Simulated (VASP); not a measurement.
A run of VASP 6.6.1:

Contents of INCAR:

```
PREC = Accurate
ENCUT = 520
EDIFF = 1E-7
ISMEAR = 0
SIGMA = 0.15
LREAL = F
LASPH = T
NELM = 150
ALGO = Normal
ISIF = 2
LWAVE = F
LCHARG = T
ISPIN = 2
MAGMOM = 1.94 1.94
LORBIT = 11
LMAXMIX = 4
GGA = PS
LELF = T
LVHAR = T
NBANDS = 20
```

File KPOINTS:

```
regular mesh
0
Gamma
  24 24 12
```

POSCAR

```
Co
1.0
    2.7205209390      0.0000000000      0.0000000000
   -1.3602604695      2.3560402447      0.0000000000
    0.0000000000      0.0000000000      3.7637200000
Co
2
Direct
    0.3333333333      0.6666666667      0.2500000000
    0.6666666667      0.3333333333      0.7500000000
```

Potentials or basis: VASP PAW PBE potentials, release 64 (Co).

Run with:

```console
$ cat potpaw_PBE.64/Co/POTCAR > POTCAR
$ mpirun -np 1 vasp_std > vasp.out
```

Hardware: 1 thread of AMD EPYC 7R13 Processor (Zen 3), with other jobs on the host.

Task: Estimate the wall time of this run.

Result: Run time: 4.3 min on 1 thread of AMD EPYC 7R13 Processor (Zen 3), with other jobs on the host, peak memory 0.33 GiB. Counts: scf iterations 15, k points 427.
